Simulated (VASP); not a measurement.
# HgTe (F-43m) in VASP: further runs, part 2 of 2

VASP 6.6.1.

### Step 3. Single point, PBEsol

This run uses another cell than the first one, of 34.56 Å³/atom.

Contents of INCAR:

```
SYSTEM = HgTe
PREC     = Accurate       ! precision mode
ENCUT    = 500            ! plane-wave cutoff, eV
EDIFF    = 1E-6           ! SCF threshold, eV
ISMEAR   = -1             ! smearing method
SIGMA    = 0.03           ! smearing width, eV
LREAL    = .False.        ! projectors in reciprocal space
LASPH    = .True.         ! aspherical terms in the spheres
NELM     = 120            ! most SCF steps
ALGO     = Normal         ! electronic algorithm
ISIF     = 2              ! what is computed and relaxed
LWAVE    = .False.        ! write WAVECAR
LCHARG   = .True.         ! write CHGCAR
GGA      = PS             ! functional
LELF     = .True.         ! ELF
LVHAR    = .True.       
NBANDS   = 16             ! bands
GGA_COMPAT= .False.
```

Contents of KPOINTS:

```
Automatic mesh
0
Gamma
  6 6 6
  0 0 0
```

Contents of POSCAR:

```
HgTe
1.0
    0.0000000000      3.2572079106      3.2572079106
    3.2572079106      0.0000000000      3.2572079106
    3.2572079106      3.2572079106      0.0000000000
Hg Te
1 1
Direct
    0.0000000000      0.0000000000      0.0000000000
    0.2500000000      0.2500000000      0.2500000000
```

Potentials or basis: VASP PAW PBE potentials, release 64 (Hg, Te).

On the command line:

```bash
> cat potpaw_PBE.64/Hg/POTCAR potpaw_PBE.64/Te/POTCAR > POTCAR
> mpirun -np 1 vasp_std > vasp.out
```

OUTCAR:

```text
SYSTEM = HgTe
   PREC = Accurate
   ENCUT = 500
   EDIFF = 1E-6
   ISMEAR = -1
   LREAL = .False.
   LASPH = .True.
   NELM = 120
   ISIF = 2
   GGA = PS

 ion  position               nearest neighbor table
   1  0.000  0.000  0.000-   2 2.82   2 2.82   2 2.82   2 2.82
   2  0.250  0.250  0.250-   1 2.82   1 2.82   1 2.82   1 2.82

  LATTYP: Found a face centered cubic cell.
 ALAT       =     6.5144158212

  Lattice vectors:

 A1 = (   0.0000000000,   3.2572079106,   3.2572079106)
 A2 = (   3.2572079106,   0.0000000000,   3.2572079106)
 A3 = (   3.2572079106,   3.2572079106,   0.0000000000)

Analysis of symmetry for initial positions (statically):
=====================================================================
 Subroutine PRICEL returns:
 Original cell was already a primitive cell.

 Routine SETGRP: Setting up the symmetry group for a
 face centered cubic supercell.

 Subroutine GETGRP returns: Found 24 space group operations
 (whereof 24 operations were pure point group operations)
[... 151 lines left out ...]
  free energy    TOTEN  =        -4.36476882 eV

  energy without entropy =       -4.36423627  energy(sigma->0) =       -4.36450254

 E-fermi :   2.7349     XC(G=0):  -8.8285

 val. band max:        2.7140479566   @ k =   0.0000   0.0000   0.0000
 cond. band min:       3.3477851322   @ k =   0.5000   0.0000   0.0000
 fundamental gap:      0.6337371756
 Fermi energy:         2.7348757406

 k-point     1 :       0.0000    0.0000    0.0000
  band No.  band energies     occupation
      1      -9.1431      2.00000
      2      -4.5017      2.00000
      3      -4.5017      2.00000
      4      -4.5017      2.00000
      5      -3.9947      2.00000
      6      -3.9947      2.00000
[... 281 lines left out ...]
      3      -4.2301      2.00000
      4      -4.1097      2.00000
      5      -3.9779      2.00000
      6      -3.4529      2.00000
[... 8 lines left out ...]
     15      13.5067      0.00000
     16      13.7547      0.00000

------------------------ aborting loop because EDIFF is reached ----------------------------------------

  FORCE on cell =-STRESS in cart. coord.  units (eV):
  Direction    XX          YY          ZZ          XY          YZ          ZX
  --------------------------------------------------------------------------------------
  -------------------------------------------------------------------------------------
  Total        0.0359060      0.0359060      0.0359060      0.0000000     -0.0000000      0.0000000
  in kB        0.8323601      0.8323601      0.8323601      0.0000000     -0.0000000      0.0000000
  external PRESSURE =       0.8323601 kB  Pullay stress =       0.0000000 kB

 VOLUME and BASIS-vectors are now :
 -----------------------------------------------------------------------------
  energy-cutoff  :      500.00
  volume of cell :       69.11
      direct lattice vectors                 reciprocal lattice vectors
     0.000000000  3.257207911  3.257207911    -0.153505706  0.153505706  0.153505706
     3.257207911  0.000000000  3.257207911     0.153505706 -0.153505706  0.153505706
     3.257207911  3.257207911  0.000000000     0.153505706  0.153505706 -0.153505706

 POSITION                                       TOTAL-FORCE (eV/Angst)
 -----------------------------------------------------------------------------------
      0.00000      0.00000      0.00000         0.000000      0.000000      0.000000
      1.62860      1.62860      1.62860        -0.000000     -0.000000     -0.000000
 -----------------------------------------------------------------------------------
    total drift:                               -0.000000     -0.000000     -0.000000

  FREE ENERGIE OF THE ION-ELECTRON SYSTEM (eV)
  ---------------------------------------------------
  free  energy   TOTEN  =        -4.3647688198 eV

  energy  without entropy=       -4.3642362657  energy(sigma->0) =       -4.36450254
```

stdout:

```text
POSCAR found type information on POSCAR HgTe
 POSCAR found :  2 types and       2 ions
 scaLAPACK will be used
 -----------------------------------------------------------------------------
|                                                                             |
|                                                                             |
|     You enforced a specific xc type in the INCAR file but a different       |
|     I HOPE YOU KNOW WHAT YOU ARE DOING!                                     |
|                                                                             |
 -----------------------------------------------------------------------------

 LDA part: xc-table for (Slater+PW92), standard interpolation
 POSCAR, INCAR and KPOINTS ok, starting setup
 FFT: planning ... GRIDC
 FFT: planning ... GRID_SOFT
 FFT: planning ... GRID
 WAVECAR not read
 entering main loop
```

It took 14 s on 1 thread of Intel Xeon 8481C, shared host; peak memory 0.21 GiB.

What came out:

* Free energy: -4.3648 eV
* Pressure: 0.1 GPa
* Band gap on the k mesh: zero (filled and empty bands touch)

Caveat: semilocal functionals underestimate gaps, and a narrow one can read as zero; the PAW data sets were made with another functional, which shifts forces and pressure a little; spin-orbit coupling is left out, which moves the levels of the heavy elements.

The gap in the log of VASP goes by the Fermi energy; the results here count the filled bands.